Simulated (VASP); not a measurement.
# Ru (P6_3/mmc) in VASP: notebook

Ru is run at these levels: r2SCAN, LDA; tasks: electric field gradients.

Everything below comes from runs of VASP 6.6.1. Logs are shortened: lines on timing, memory, paths and dates and some standing lists are left out, and cuts for length are marked.

## 1. The cell of the first run

The structure is hexagonal, space group P6_3/mmc (No. 194). Conventional cell: a = 2.706 Å, b = 2.706 Å, c = 4.282 Å, α = 90.00°, β = 90.00°, γ = 120.00°. Ru (site symmetry -6m2) has 12 Ru at 2.65 to 2.71 Å within 3.5 Å.

## 2. Electric field gradients, r2SCAN

File POSCAR:

```
Ru
1.0
    2.7058000000      0.0000000000      0.0000000000
   -1.3529000000      2.3432915376      0.0000000000
    0.0000000000      0.0000000000      4.2819000000
Ru
2
Direct
    0.3333333333      0.6666666667      0.2500000000
    0.6666666667      0.3333333333      0.7500000000
```

File INCAR.step1:

```
SYSTEM = Ru
  PREC = Accurate
  ENCUT = 440
  ISMEAR = -1
  SIGMA = 0.05
  LREAL = .FALSE.
  LASPH = .TRUE.
  NELM = 120
  NBANDS = 21
  GGA = PE
  ALGO = Normal
  EDIFF = 1E-5
  LWAVE = .TRUE.
  LCHARG = .FALSE.
  GGA_COMPAT = .FALSE.
```

File INCAR.step2:

```
SYSTEM = Ru
  PREC = Accurate
  ENCUT = 440
  EDIFF = 1E-8
  ISMEAR = -1
  SIGMA = 0.05
  LREAL = .FALSE.
  LASPH = .TRUE.
  NELM = 120
  ALGO = Normal
  ISIF = 2
  LWAVE = .FALSE.
  LCHARG = .FALSE.
  METAGGA = R2SCAN
  LMIXTAU = .TRUE.
  LEFG = .TRUE.
  NBANDS = 21
  ISTART = 1
  GGA_COMPAT = .FALSE.
```

File KPOINTS:

```
regular mesh
0
G
  14 14 8
  0 0 0
```

Potentials or basis: VASP PAW PBE potentials, release 64 (Ru_pv).

Started as:

```bash
$ cat potpaw_PBE.64/Ru_pv/POTCAR > POTCAR
$ cp INCAR.step1 INCAR
$ mpirun -np 1 vasp_std > vasp.out
$ cp INCAR.step2 INCAR
$ mpirun -np 1 vasp_std > vasp.out
```

OUTCAR:

```text
SYSTEM = Ru
   PREC = Accurate
   ENCUT = 440
   EDIFF = 1E-8
   ISMEAR = -1
   LREAL = .FALSE.
   LASPH = .TRUE.
   NELM = 120
   ISIF = 2
   METAGGA = R2SCAN
   ISTART = 1

 ion  position               nearest neighbor table
   1  0.333  0.667  0.250-   2 2.65   2 2.65   2 2.65   2 2.65   2 2.65   2 2.65
   2  0.667  0.333  0.750-   1 2.65   1 2.65   1 2.65   1 2.65   1 2.65   1 2.65

  LATTYP: Found a hexagonal cell.
 ALAT       =     2.7058000000
 C/A-ratio  =     1.5824894671

  Lattice vectors:

 A1 = (   2.7058000000,   0.0000000000,   0.0000000000)
 A2 = (  -1.3529000000,   2.3432915376,   0.0000000000)
 A3 = (   0.0000000000,   0.0000000000,   4.2819000000)

Analysis of symmetry for initial positions (statically):
=====================================================================
 Subroutine PRICEL returns:
 Original cell was already a primitive cell.

 Routine SETGRP: Setting up the symmetry group for a
 hexagonal supercell.

 Subroutine GETGRP returns: Found 24 space group operations
 (whereof 12 operations were pure point group operations)
 out of a pool of 24 trial point group operations.

The static configuration has the point symmetry D_3d.
 The point group associated with its full space group is D_6h.

Analysis of symmetry for dynamics (positions and initial velocities):
=====================================================================
 Subroutine PRICEL returns:
 Original cell was already a primitive cell.

 Routine SETGRP: Setting up the symmetry group for a
 hexagonal supercell.

 Subroutine GETGRP returns: Found 24 space group operations
 (whereof 12 operations were pure point group operations)
 out of a pool of 24 trial point group operations.

The dynamic configuration has the point symmetry D_3d.
 The point group associated with its full space group is D_6h.

 Subroutine INISYM returns: Found 24 space group operations
 (whereof 12 operations are pure point group operations),
 and found     1 'primitive' translations

----------------------------------------------------------------------------------------

                                     Primitive cell

  volume of cell :      27.1493

  direct lattice vectors                    reciprocal lattice vectors
     2.705800000  0.000000000  0.000000000     0.369576465  0.213375072  0.000000000
[... 123 lines left out ...]

 number of electron      28.0000007 magnetization

 Free energy of the ion-electron system (eV)
  ---------------------------------------------------
  ext. energy  EPLUGINS =         0.00000000
  ---------------------------------------------------
  free energy    TOTEN  =       -50.85701895 eV

  energy without entropy =      -50.84102452  energy(sigma->0) =      -50.84902173

 E-fermi :  12.7232     XC(G=0): -15.4097

 val. band max:       12.7064254364   @ k =   0.0000   0.0000   0.3750
 cond. band min:      12.7320476597   @ k =   0.2857   0.1429   0.0000
 fundamental gap:      0.0256222233
 Fermi energy:        12.7231809125

 k-point     1 :       0.0000    0.0000    0.0000
  band No.  band energies     occupation
      1     -32.3604      2.00000
      2     -31.3496      2.00000
      3     -31.3496      2.00000
      4     -31.1666      2.00000
      5     -31.1665      2.00000
      6     -31.1268      2.00000
[... 565 lines left out ...]
     20      21.1324      0.00000
     21      21.2841      0.00000

 [... further k-points ...]

------------------------ aborting loop because EDIFF is reached ----------------------------------------

  FORCE on cell =-STRESS in cart. coord.  units (eV):
  Direction    XX          YY          ZZ          XY          YZ          ZX
  --------------------------------------------------------------------------------------
  -------------------------------------------------------------------------------------
  Total        0.0068883      0.0068883     -0.3656521      0.0000000      0.0000000      0.0000000
  in kB        0.4065037      0.4065037    -21.5784462      0.0000000      0.0000000      0.0000000
  external PRESSURE =      -6.9218129 kB  Pullay stress =       0.0000000 kB

 VOLUME and BASIS-vectors are now :
 -----------------------------------------------------------------------------
  energy-cutoff  :      440.00
  volume of cell :       27.15
      direct lattice vectors                 reciprocal lattice vectors
     2.705800000  0.000000000  0.000000000     0.369576465  0.213375072  0.000000000
    -1.352900000  2.343291538  0.000000000     0.000000000  0.426750144  0.000000000
     0.000000000  0.000000000  4.281900000     0.000000000  0.000000000  0.233541185

 POSITION                                       TOTAL-FORCE (eV/Angst)
 -----------------------------------------------------------------------------------
     -0.00000      1.56219      1.07048         0.000000     -0.000000      0.000000
      1.35290      0.78110      3.21143        -0.000000      0.000000      0.000000
 -----------------------------------------------------------------------------------
    total drift:                               -0.000000      0.000000     -0.000000

  FREE ENERGIE OF THE ION-ELECTRON SYSTEM (eV)
  ---------------------------------------------------
  free  energy   TOTEN  =       -50.8570189488 eV

  energy  without entropy=      -50.8410245203  energy(sigma->0) =      -50.84902173

 Electric field gradients (V/A^2)
---------------------------------------------------------------------
 ion       V_xx      V_yy      V_zz      V_xy      V_xz      V_yz
---------------------------------------------------------------------
   1       6.361     6.363   -12.724     0.002     0.000    -0.000
   2       6.361     6.363   -12.724     0.002    -0.000     0.000
---------------------------------------------------------------------

 Electric field gradients after diagonalization (V/A^2)
 (convention: |V_zz| > |V_xx| > |V_yy|)
----------------------------------------------------------------------
 ion       V_xx      V_yy      V_zz     asymmetry (V_yy - V_xx)/ V_zz
----------------------------------------------------------------------
   1       6.364     6.360   -12.724       0.000
   2       6.364     6.360   -12.724       0.000
----------------------------------------------------------------------

           NMR quadrupolar parameters

 Cq : quadrupolar parameter    Cq=e*Q*V_zz/h
 eta: asymmetry parameters     (V_yy - V_xx)/ V_zz
 Q  : nuclear electric quadrupole moment in mb (millibarn)
----------------------------------------------------------------------
 ion       Cq(MHz)       eta       Q (mb)
----------------------------------------------------------------------
   1      -0.031       0.000       1.000
   2      -0.031       0.000       1.000
----------------------------------------------------------------------
```

It took 4 min on 1 thread of Intel Xeon 8481C, shared host; peak memory 0.17 GiB.

What came out:

```
Free energy                             : -50.8570 eV
Pressure                                : -0.7 GPa
Band gap on the k mesh                  : zero (bands 14 and 15 overlap by 3.27 eV)
Largest electric field gradient by atom : Ru -12.7 V/Å²
```

Electric field gradients, principal values (V/Å²):
| atom | least | middle | greatest (by size) |
| --- | --- | --- | --- |
| 1 Ru | 6.360 | 6.364 | -12.724 |
| 2 Ru | 6.360 | 6.364 | -12.724 |

Caveat: an empty level that is flat over the whole mesh can mark a ghost state of the potentials, or a narrow d or f band; without QUAD_EFG the Cq values of the log hold for a quadrupole moment of 1 mb, not for the nuclei; the PAW data sets were made with another functional, which shifts forces and pressure a little.

## 3. Electric field gradients, LDA

File INCAR:

```
PREC     = Accurate       # precision mode
ENCUT    = 400            # plane-wave cutoff, eV
EDIFF    = 1E-8           # SCF threshold, eV
ISMEAR   = -1             # smearing method
SIGMA    = 0.05           # smearing width, eV
LREAL    = False          # projectors in reciprocal space
LASPH    = True           # aspherical terms in the spheres
NELM     = 120            # most SCF steps
ALGO     = Normal         # electronic algorithm
ISIF     = 2              # what is computed and relaxed
LWAVE    = False          # write WAVECAR
LCHARG   = False          # write CHGCAR
LEFG     = True         
NBANDS   = 21             # bands
GGA_COMPAT= False
```

File KPOINTS:

```
regular mesh
0
Gamma
  14 14 8
```

POSCAR is that of step 2.

Potentials or basis: VASP PAW LDA potentials, release 64 (Ru_pv).

Started as:

```bash
$ cat potpaw_LDA.64/Ru_pv/POTCAR > POTCAR
$ mpirun -np 1 vasp_std > vasp.out
```

OUTCAR:

```text
PREC = Accurate
   ENCUT = 400
   EDIFF = 1E-8
   ISMEAR = -1
   LREAL = False
   LASPH = True
   NELM = 120
   ISIF = 2

 ion  position               nearest neighbor table
   1  0.333  0.667  0.250-   2 2.65   2 2.65   2 2.65   2 2.65   2 2.65   2 2.65
   2  0.667  0.333  0.750-   1 2.65   1 2.65   1 2.65   1 2.65   1 2.65   1 2.65

  LATTYP: Found a hexagonal cell.
 ALAT       =     2.7058000000
 C/A-ratio  =     1.5824894671

  Lattice vectors:

 A1 = (   2.7058000000,   0.0000000000,   0.0000000000)
 A2 = (  -1.3529000000,   2.3432915376,   0.0000000000)
 A3 = (   0.0000000000,   0.0000000000,   4.2819000000)

Analysis of symmetry for initial positions (statically):
=====================================================================
 Subroutine PRICEL returns:
 Original cell was already a primitive cell.

 Routine SETGRP: Setting up the symmetry group for a
 hexagonal supercell.

 Subroutine GETGRP returns: Found 24 space group operations
 (whereof 12 operations were pure point group operations)
 out of a pool of 24 trial point group operations.

The static configuration has the point symmetry D_3d.
 The point group associated with its full space group is D_6h.

Analysis of symmetry for dynamics (positions and initial velocities):
=====================================================================
 Subroutine PRICEL returns:
 Original cell was already a primitive cell.

 Routine SETGRP: Setting up the symmetry group for a
 hexagonal supercell.

 Subroutine GETGRP returns: Found 24 space group operations
 (whereof 12 operations were pure point group operations)
 out of a pool of 24 trial point group operations.

[... 158 lines left out ...]
      1     -30.7687      2.00000
      2     -29.8138      2.00000
      3     -29.8138      2.00000
      4     -29.6412      2.00000
      5     -29.6412      2.00000
      6     -29.6059      2.00000
[... 565 lines left out ...]
     20      22.6803      0.00000
     21      22.6804      0.00000

 [... further k-points ...]

------------------------ aborting loop because EDIFF is reached ----------------------------------------

  FORCE on cell =-STRESS in cart. coord.  units (eV):
  Direction    XX          YY          ZZ          XY          YZ          ZX
  --------------------------------------------------------------------------------------
  -------------------------------------------------------------------------------------
  Total       -1.9522327     -1.9522327     -2.3279745      0.0000000      0.0000000      0.0000000
  in kB     -115.2082600   -115.2082600   -137.3821378      0.0000000      0.0000000      0.0000000
  external PRESSURE =    -122.5995526 kB  Pullay stress =       0.0000000 kB

 VOLUME and BASIS-vectors are now :
 -----------------------------------------------------------------------------
  energy-cutoff  :      400.00
  volume of cell :       27.15
      direct lattice vectors                 reciprocal lattice vectors
     2.705800000  0.000000000  0.000000000     0.369576465  0.213375072  0.000000000
    -1.352900000  2.343291538  0.000000000     0.000000000  0.426750144  0.000000000
     0.000000000  0.000000000  4.281900000     0.000000000  0.000000000  0.233541185

 POSITION                                       TOTAL-FORCE (eV/Angst)
 -----------------------------------------------------------------------------------
     -0.00000      1.56219      1.07048         0.000000      0.000000      0.000000
      1.35290      0.78110      3.21143        -0.000000      0.000000      0.000000
 -----------------------------------------------------------------------------------
    total drift:                               -0.000000      0.000000     -0.000000

  FREE ENERGIE OF THE ION-ELECTRON SYSTEM (eV)
  ---------------------------------------------------
  free  energy   TOTEN  =       -21.3587874658 eV

  energy  without entropy=      -21.3424065005  energy(sigma->0) =      -21.35059698

 Electric field gradients (V/A^2)
---------------------------------------------------------------------
 ion       V_xx      V_yy      V_zz      V_xy      V_xz      V_yz
---------------------------------------------------------------------
   1       7.188     7.187   -14.375    -0.001     0.000    -0.000
   2       7.188     7.187   -14.375    -0.001    -0.000     0.000
---------------------------------------------------------------------

 Electric field gradients after diagonalization (V/A^2)
 (convention: |V_zz| > |V_xx| > |V_yy|)
----------------------------------------------------------------------
 ion       V_xx      V_yy      V_zz     asymmetry (V_yy - V_xx)/ V_zz
----------------------------------------------------------------------
   1       7.189     7.186   -14.375       0.000
   2       7.189     7.186   -14.375       0.000
----------------------------------------------------------------------

           NMR quadrupolar parameters

 Cq : quadrupolar parameter    Cq=e*Q*V_zz/h
 eta: asymmetry parameters     (V_yy - V_xx)/ V_zz
 Q  : nuclear electric quadrupole moment in mb (millibarn)
----------------------------------------------------------------------
 ion       Cq(MHz)       eta       Q (mb)
----------------------------------------------------------------------
   1      -0.035       0.000       1.000
   2      -0.035       0.000       1.000
----------------------------------------------------------------------
```

stdout:

```text
POSCAR found type information on POSCAR Ru
 POSCAR found :  1 types and       2 ions
 scaLAPACK will be used
 LDA part: xc-table for (Slater(with rela. corr.)+CA(PZ))
 , standard interpolation
 POSCAR, INCAR and KPOINTS ok, starting setup
 FFT: planning ... GRIDC
 FFT: planning ... GRID_SOFT
 FFT: planning ... GRID
 WAVECAR not read
 entering main loop
ion   1

ion   2
```

Wall time 40 s (1 thread of Intel Xeon 8481C, shared host); peak memory 0.15 GiB.

Results:

```
Free energy                             : -21.3588 eV
Pressure                                : -12.3 GPa
Band gap on the k mesh                  : zero (bands 14 and 15 overlap by 3.15 eV)
Largest electric field gradient by atom : Ru -14.4 V/Å²
```

Levels at points of the mesh, in eV from the Fermi level:
```tsv
k point	band 10	band 11	band 12	band 13	band 14	band 15	band 16	band 17	band 18	band 19
(0.00, 0.00, 0.00)	-2.60	-2.43	-1.92	-1.92	-1.39	-1.39	1.20	1.20	1.30	9.97
(0.50, 0.00, 0.00)	-3.02	-2.08	-1.79	-1.53	1.45	1.87	1.94	4.09	6.12	9.99
(0.00, 0.00, 0.50)	-2.77	-2.77	-2.77	-2.72	-2.72	0.56	0.56	0.56	0.56	9.99
(0.50, 0.00, 0.50)	-4.54	-1.06	-1.06	0.45	0.45	1.71	1.71	3.40	3.40	9.98
```

Electric field gradients, principal values (V/Å²):
```
atom  least  middle  greatest (by size)
1 Ru  7.186   7.189             -14.375
2 Ru  7.186   7.189             -14.375
```

Caveat: the cell stands under tension; without QUAD_EFG the Cq values of the log hold for a quadrupole moment of 1 mb, not for the nuclei.

The gap in the log of VASP goes by the Fermi energy; the results here count the filled bands.